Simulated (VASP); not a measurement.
Input of a VASP 6.6.1 run:

Contents of INCAR:

```
SYSTEM = Si16Ni16H
  PREC = Accurate
  ENCUT = 520
  EDIFF = 1E-6
  ISMEAR = 1
  SIGMA = 0.1
  LREAL = Auto
  LASPH = .True.
  NELM = 80
  ALGO = Normal
  ISIF = 2
  LWAVE = .False.
  LCHARG = .False.
  GGA = PE
  NBANDS = 134
```

The input KPOINTS:

```
Automatic mesh
0
Gamma
  3 2 3
  0 0 0
```

Contents of POSCAR:

```
Si16Ni16H
1.0
   -5.1384090900      3.3970616900      5.5985037400
    5.1384090900     -3.3970616900      5.5985037400
    5.1384090900      3.3970616900     -5.5985037400
Si Ni H
16 16 1
Direct
    0.1674942495      0.2073034442      0.7896510381
    0.1590499161      0.6953818729      0.2866270420
    0.6689751487      0.2083188278      0.2893165181
    0.6680020168      0.7074610850      0.7891184010
    0.3322355481      0.3000705571      0.2164015871
    0.3317146420      0.7996251991      0.7179722508
    0.8347539966      0.3002656245      0.7188427089
    0.8321002534      0.7994675304      0.2187551168
    0.3364120506      0.1384152284      0.5529006394
    0.3331251654      0.6224418378      0.0400827528
    0.8310948741      0.1193158797      0.0389191774
    0.8309318935      0.6204542284      0.5404980995
    0.1668836685      0.3879015784      0.4673858232
    0.1664376293      0.8845129530      0.9629095587
    0.6707756203      0.3879120829      0.9713859843
    0.6718532369      0.8843494938      0.4682525778
    0.4684194027      0.1014862670      0.8821542778
    0.4673215084      0.6018085055      0.3822552383
    0.9695138124      0.1012356389      0.3830349871
    0.9699528445      0.6021826667      0.8851155182
    0.0291627833      0.3995676720      0.1211509519
    0.0319550661      0.9052413386      0.6240079027
    0.5330922570      0.4070079661      0.6249647723
    0.5318633106      0.9065211751      0.1253792004
    0.0319066731      0.4142364236      0.6338836161
    0.0319634600      0.9125397791      0.1332666640
    0.5311975970      0.4142626853      0.1332563058
    0.5302448486      0.9126383076      0.6311978898
    0.4699896879      0.0965715856      0.3767343037
    0.4695437728      0.5940932936      0.8743581002
    0.9680400206      0.0915699914      0.8735920957
    0.9666624838      0.5918255188      0.3753363414
    0.3213977565      0.9341732140      0.3631182310
```

Potentials or basis: VASP PAW PBE potentials, release 64 (Si, Ni, H).

Run with:

```sh
$ cat potpaw_PBE.64/Si/POTCAR potpaw_PBE.64/Ni/POTCAR potpaw_PBE.64/H/POTCAR > POTCAR
$ mpirun -np 1 vasp_std > vasp.out
```

(1) Estimate the band gap on the k mesh.

(2) What does it give for the pressure?

(3) What does it give for the largest force?

## Answers

(1) zero (an odd number of electrons rules out a gap without spin polarisation).

(2) 1.5 GPa.

(3) 0.032 eV/Å.

Caveat: the k points lie up to 0.41 Å⁻¹ apart, too coarse for converged energies and pressures of a metal.

Time and hardware: the PBE single point behind this (33 atoms in its input) took 36 min on one MPI rank of Intel Xeon Platinum 8259CL (Skylake/Cascade Lake). The host was shared with other jobs.
